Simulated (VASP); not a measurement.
# PdSeO in VASP: single point with HSE06

Aim: the single point of PdSeO with HSE06.

All numbers are computed with VASP 6.6.1; they aren't measurements. Logs are shortened: lines on timing, memory, paths and dates and some standing lists are left out, and cuts for length are marked.

**1. The cell of the first run**

The cell holds a slab with vacuum, 3 atoms: a = 3.278 Å, b = 3.278 Å, c = 29.353 Å, α = 90.00°, β = 90.00°, γ = 120.00°.

**2. Single point, HSE06 (strain -3.0%)**

File POSCAR:

```
PdSeO
1.0
    3.2777280896      0.0000000000      0.0000000000
   -1.6388640448      2.8385957923      0.0000000000
    0.0000000000      0.0000000000     29.3526821848
Pd O Se
1 1 1
Direct
    0.0000000000      0.0000000000      0.3119803488
    0.3333333333      0.6666666667      0.3456208903
    0.6666666667      0.3333333333      0.2622465565
```

File INCAR.step1:

```
PREC = Accurate
ENCUT = 520
EDIFF = 1E-5
ISMEAR = 0
SIGMA = 0.01
LREAL = F
LASPH = T
NELM = 100
ALGO = Normal
ISIF = 2
LWAVE = T
LCHARG = F
LDIPOL = T
IDIPOL = 3
DIPOL = 0.5 0.5 0.307
GGA = PE
NBANDS = 18
```

File INCAR.step2:

```
PREC = Accurate
ENCUT = 520
EDIFF = 1E-6
ISMEAR = 0
SIGMA = 0.01
LREAL = F
LASPH = T
NELM = 100
ALGO = Normal
ISIF = 2
LWAVE = F
LCHARG = F
LDIPOL = T
IDIPOL = 3
DIPOL = 0.5 0.5 0.307
GGA = PE
LHFCALC = T
HFSCREEN = 0.2079
PRECFOCK = Normal
ISTART = 1
NBANDS = 18
```

File KPOINTS:

```
regular mesh
0
Gamma
  6 6 1
```

Potentials or basis: VASP PAW PBE potentials, release 64 (Pd, O, Se).

Run with:

```sh
$ cat potpaw_PBE.64/Pd/POTCAR potpaw_PBE.64/O/POTCAR potpaw_PBE.64/Se/POTCAR > POTCAR
$ cp INCAR.step1 INCAR
$ mpirun -np 1 vasp_std > vasp.out
$ cp INCAR.step2 INCAR
$ mpirun -np 1 vasp_std > vasp.out
```

OUTCAR:

```text
PREC = Accurate
   ENCUT = 520
   EDIFF = 1E-6
   ISMEAR = 0
   LREAL = F
   LASPH = T
   NELM = 100
   ISIF = 2
   GGA = PE
   LHFCALC = T
   HFSCREEN = 0.2079
   PRECFOCK = Normal
   ISTART = 1

 ion  position               nearest neighbor table
   1  0.000  0.000  0.312-   2 2.13   2 2.13   2 2.13   3 2.39   3 2.39   3 2.39
   2  0.333  0.667  0.346-   1 2.13   1 2.13   1 2.13
   3  0.667  0.333  0.262-   1 2.39   1 2.39   1 2.39

  LATTYP: Found a hexagonal cell.
 ALAT       =     3.2777280896
 C/A-ratio  =     8.9551913345

  Lattice vectors:

 A1 = (   3.2777280896,   0.0000000000,   0.0000000000)
 A2 = (  -1.6388640448,   2.8385957923,   0.0000000000)
 A3 = (   0.0000000000,   0.0000000000,  29.3526821848)

Analysis of symmetry for initial positions (statically):
=====================================================================
 Subroutine PRICEL returns:
 Original cell was already a primitive cell.

 Routine SETGRP: Setting up the symmetry group for a
 hexagonal supercell.

 Subroutine GETGRP returns: Found  6 space group operations
 (whereof  6 operations were pure point group operations)
 out of a pool of 24 trial point group operations.

The static configuration has the point symmetry C_3v.

Analysis of symmetry for dynamics (positions and initial velocities):
=====================================================================
 Subroutine PRICEL returns:
 Original cell was already a primitive cell.

 Routine SETGRP: Setting up the symmetry group for a
 hexagonal supercell.

 Subroutine GETGRP returns: Found  6 space group operations
 (whereof  6 operations were pure point group operations)
 out of a pool of 24 trial point group operations.

The dynamic configuration has the point symmetry C_3v.

 Subroutine INISYM returns: Found  6 space group operations
 (whereof  6 operations are pure point group operations),
 and found     1 'primitive' translations

----------------------------------------------------------------------------------------

                                     Primitive cell

  volume of cell :     273.1016

  direct lattice vectors                    reciprocal lattice vectors
     3.277728090  0.000000000  0.000000000     0.305089371  0.176143430  0.000000000
    -1.638864045  2.838595792  0.000000000     0.000000000  0.352286861  0.000000000
     0.000000000  0.000000000 29.352682185     0.000000000  0.000000000  0.034068437

  length of vectors
     3.277728090  3.277728090 29.352682185     0.352286861  0.352286861  0.034068437

  position of ions in fractional coordinates (direct lattice)
     0.000000000  0.000000000  0.311980349
     0.333333333  0.666666667  0.345620890
     0.666666667  0.333333333  0.262246557

  ion indices of the primitive-cell ions
   primitive index   ion index
                 1           1
                 2           2
                 3           3

----------------------------------------------------------------------------------------

 KPOINTS: regular mesh

Automatic generation of k-mesh.
 Grid dimensions read from file:
 generate k-points for:    6    6    1

 Generating k-lattice:

  Cartesian coordinates                     Fractional coordinates (reciprocal lattice)
     0.050848228  0.029357238  0.000000000     0.166666667  0.000000000  0.000000000
     0.000000000  0.058714477  0.000000000     0.000000000  0.166666667  0.000000000
     0.000000000  0.000000000  0.034068437     0.000000000  0.000000000  1.000000000

  Length of vectors
     0.058714477  0.058714477  0.034068437

  Shift w.r.t. Gamma in fractional coordinates (k-lattice)
     0.000000000  0.000000000  0.000000000

 Subroutine IBZKPT returns following result:
 ===========================================

 Found      7 irreducible k-points:

 Following reciprocal coordinates:
            Coordinates               Weight
  0.000000  0.000000  0.000000      1.000000
  0.166667 -0.000000  0.000000      6.000000
  0.333333 -0.000000  0.000000      6.000000
  0.500000  0.000000  0.000000      3.000000
  0.166667  0.166667  0.000000      6.000000
  0.333333  0.166667  0.000000     12.000000
  0.333333  0.333333  0.000000      2.000000
   k-points           NKPTS =      7   k-points in BZ     NKDIM =     36   number of bands    NBANDS=     18
   number of dos      NEDOS =    301   number of ions     NIONS =      3
   total plane-waves  NPLWV = 129024
   dimension x,y,z NGX =    24 NGY =   24 NGZ =  224
   dimension x,y,z NGXF=    48 NGYF=   48 NGZF=  448
   ions per type =               1   1   1
   NGX,Y,Z   is equivalent  to a cutoff of  12.17, 12.17, 12.69 a.u.
   NGXF,Y,Z  is equivalent  to a cutoff of  24.35, 24.35, 25.37 a.u.
 SYSTEM =  unknown system
   PREC   = accura    normal or accurate (medium, high low for compatibility)
   ISTART =      1    job   : 0-new  1-cont  2-samecut
   ICHARG =      0    charge: 1-file 2-atom 10-const
   ISPIN  =      1    spin polarized calculation?
   LNONCOLLINEAR =      F non collinear calculations
   LSORBIT =      F    spin-orbit coupling
   LASPH  =      T    aspherical Exc in radial PAW
   ENCUT  =  520.0 eV  38.22 Ry    6.18 a.u.   6.09  6.09 54.58*2*pi/ulx,y,z
   NELM   =    100;   NELMIN=  2; NELMDL=  0     # of ELM steps
   EDIFF  = 0.1E-05   stopping-criterion for ELM
   LREAL  =      F    real-space projection
   EDIFFG = 0.1E-04   stopping-criterion for IOM
   NSW    =      0    number of steps for IOM
   IBRION =     -1    ionic relax: 0-MD 1-quasi-New 2-CG
   NFREE  =      0    steps in history (QN), initial steepest desc. (CG)
   ISIF   =      2    stress and relaxation
   ISYM   =      3    0-nonsym 1-usesym 2-fastsym
   POTIM  = 0.5000    time-step for ionic-motion
   TEBEG  =    0.0;   TEEND  =   0.0 temperature during run
   PSTRESS=    0.0 pullay stress
   NELECT =      22.0000    total number of electrons
   NUPDOWN=      -1.0000    fix difference up-down
   EMIN   =  10.00;   EMAX   =-10.00  energy-range for DOS
   EFERMI =   0.00;   METHOD = LEGACY
   ISMEAR =     0;   SIGMA  =   0.01  broadening in eV -4-tet -1-fermi 0-gaus
   EFERMI_NEDOS =   21; number of points for ismear=-14 and -15
   IALGO  =     38    algorithm
   IMIX   =      1    mixing-type and parameters
     AMIX     =   0.40;   BMIX     =  1.00
     AMIX_MAG =   1.60;   BMIX_MAG =  1.00
  volume/ion in A,a.u.               =      91.03       614.33
  Fermi-wavevector in a.u.,A,eV,Ry     =   0.707035  1.336103  6.801534  0.499899
  Thomas-Fermi vector in A             =   1.792976
   LORBIT       =      0    0 simple, 1 ext, 2 COOP (PROOUT), +10 PAW based schemes
   GGA     = PE    functional components
   LHFCALC =     T    Hartree Fock is set to
   PRECFOCK=normal    Normal, Fast or Accurate (Low or Medium for compatibility)
   ENCUT4O =  -1.0   cutoff for four orbital integrals eV
   NKREDX  =     1    reduce k-point grid by
   NKREDY  =     1    reduce k-point grid by
   NKREDZ  =     1    reduce k-point grid by
   AEXX    =    0.2500 exact exchange contribution
   HFSCREEN=    0.2079 screening length (either q_TF or 0.3 A-1)
   HFSCREENC=   0.2079 screening length for correlation (either q_TF or 0.3 A-1)
   ENCUTFOCK=  -1.0 apply spherical cutoff to Coloumb kernel
   IVDW    =     0    specifies the selected vdW correction
   LEPSILON=     F    determine dielectric tensor
   LRPA    =     F    only Hartree local field effects (RPA)
 non-spin polarized calculation
 Gauss-broadening in eV      SIGMA  =   0.01
  energy-cutoff  :      520.00
  volume of cell :      273.10
 maximum number of plane-waves:      7446
  NGX = 20; NGY = 20; NGZ =180

 number of electron      22.0000002 magnetization

 dipolmoment           0.000000      0.000000      0.150885 electrons x Angstroem

 Free energy of the ion-electron system (eV)
  ---------------------------------------------------
  ext. energy  EPLUGINS =         0.00000000
  ---------------------------------------------------
  free energy    TOTEN  =       -17.50890456 eV

  energy without entropy =      -17.50890456  energy(sigma->0) =      -17.50890456

 E-fermi :  -5.2823     XC(G=0):  -1.9572

 val. band max:       -5.3506767328   @ k =   0.1667  -0.0000   0.0000
 cond. band min:      -4.2104535028   @ k =   0.3333   0.3333   0.0000
 fundamental gap:      1.1402232301
 Fermi energy:        -5.2823490718

 k-point     1 :       0.0000    0.0000    0.0000
  band No.  band energies     occupation
      1     -24.0668      2.00000
      2     -20.6929      2.00000
      3     -11.4860      2.00000
      4     -11.0965      2.00000
      5     -11.0965      2.00000
      6      -9.0532      2.00000
[... 10 lines left out ...]
     17       2.1076      0.00000
     18       2.8724      0.00000

 k-point     2 :       0.1667   -0.0000    0.0000
  band No.  band energies     occupation
      1     -23.9518      2.00000
      2     -20.4476      2.00000
      3     -11.5465      2.00000
      4     -10.8405      2.00000
      5     -10.8010      2.00000
      6      -9.4029      2.00000
[... 10 lines left out ...]
     17       2.8028      0.00000
     18       3.4406      0.00000

 k-point     3 :       0.3333   -0.0000    0.0000
  band No.  band energies     occupation
      1     -23.7563      2.00000
      2     -19.7760      2.00000
      3     -11.5871      2.00000
      4     -10.9500      2.00000
      5     -10.5358      2.00000
      6      -9.5930      2.00000
[... 10 lines left out ...]
     17       3.4606      0.00000
     18       3.8400      0.00000

 k-point     4 :       0.5000    0.0000    0.0000
  band No.  band energies     occupation
      1     -23.6772      2.00000
      2     -19.2960      2.00000
      3     -12.3452      2.00000
      4     -10.6852      2.00000
      5     -10.5823      2.00000
      6      -8.8594      2.00000
[... 10 lines left out ...]
     17       4.6815      0.00000
     18       5.0673      0.00000

 k-point     5 :       0.1667    0.1667    0.0000
  band No.  band energies     occupation
      1     -23.8005      2.00000
      2     -19.9770      2.00000
      3     -11.4448      2.00000
      4     -10.6881      2.00000
      5     -10.5911      2.00000
      6      -9.8044      2.00000
[... 10 lines left out ...]
     17       3.9589      0.00000
     18       4.2784      0.00000

 k-point     6 :       0.3333    0.1667    0.0000
  band No.  band energies     occupation
      1     -23.6769      2.00000
      2     -19.3234      2.00000
      3     -11.9031      2.00000
      4     -10.7336      2.00000
      5     -10.4940      2.00000
      6      -9.5692      2.00000
[... 10 lines left out ...]
     17       4.8623      0.00000
     18       5.2571      0.00000

 k-point     7 :       0.3333    0.3333    0.0000
  band No.  band energies     occupation
      1     -23.6416      2.00000
      2     -19.0703      2.00000
      3     -11.7553      2.00000
      4     -10.7231      2.00000
      5     -10.4544      2.00000
      6      -9.7091      2.00000
[... 10 lines left out ...]
     17       6.2214      0.00000
     18       6.2715      0.00000

------------------------ aborting loop because EDIFF is reached ----------------------------------------

 vacuum level on the upper side and lower side of the slab       (xc-potential included)         1.446        -1.593

  FORCE on cell =-STRESS in cart. coord.  units (eV):
  Direction    XX          YY          ZZ          XY          YZ          ZX
  --------------------------------------------------------------------------------------
  -------------------------------------------------------------------------------------
  Total        0.5104238      0.5104238     -0.9048761      0.0000000      0.0000000      0.0000000
  in kB        2.9944514      2.9944514     -5.3085441      0.0000000      0.0000000      0.0000000
  external PRESSURE =       0.2267862 kB  Pullay stress =       0.0000000 kB

 VOLUME and BASIS-vectors are now :
 -----------------------------------------------------------------------------
  energy-cutoff  :      520.00
  volume of cell :      273.10
      direct lattice vectors                 reciprocal lattice vectors
     3.277728090  0.000000000  0.000000000     0.305089371  0.176143430  0.000000000
    -1.638864045  2.838595792  0.000000000     0.000000000  0.352286861  0.000000000
     0.000000000  0.000000000 29.352682185     0.000000000  0.000000000  0.034068437

 POSITION                                       TOTAL-FORCE (eV/Angst)
 -----------------------------------------------------------------------------------
      0.00000      0.00000      9.15746         0.000000     -0.000000      0.070027
     -0.00000      1.89240     10.14490        -0.000000      0.000000     -0.394718
      1.63886      0.94620      7.69764        -0.000000     -0.000000      0.324691
 -----------------------------------------------------------------------------------
    total drift:                                0.000000     -0.000000      0.002815

  FREE ENERGIE OF THE ION-ELECTRON SYSTEM (eV)
  ---------------------------------------------------
  free  energy   TOTEN  =       -17.5089045614 eV

  energy  without entropy=      -17.5089045614  energy(sigma->0) =      -17.50890456

 vacuum level on the upper side and lower side of the slab         3.429         0.328
```

It took 24 min on 1 thread of Intel Xeon Platinum 8375C at 2.90GHz (Ice Lake), shared host; peak memory 0.53 GiB.

What came out:

```
Free energy            : -17.5089 eV
Largest force          : 0.395 eV/Å
Band gap on the k mesh : 1.14 eV (least direct gap 2.15 eV)
```

Forces in eV/Å, atoms in the order of the input:
```
Pd   0.000  0.000  0.070
O    0.000  0.000 -0.395
Se   0.000  0.000  0.325
```

Caveat: the cell differs from its parent crystal (strain -3.0%); the PAW data sets were made with another functional, which shifts forces and pressure a little.
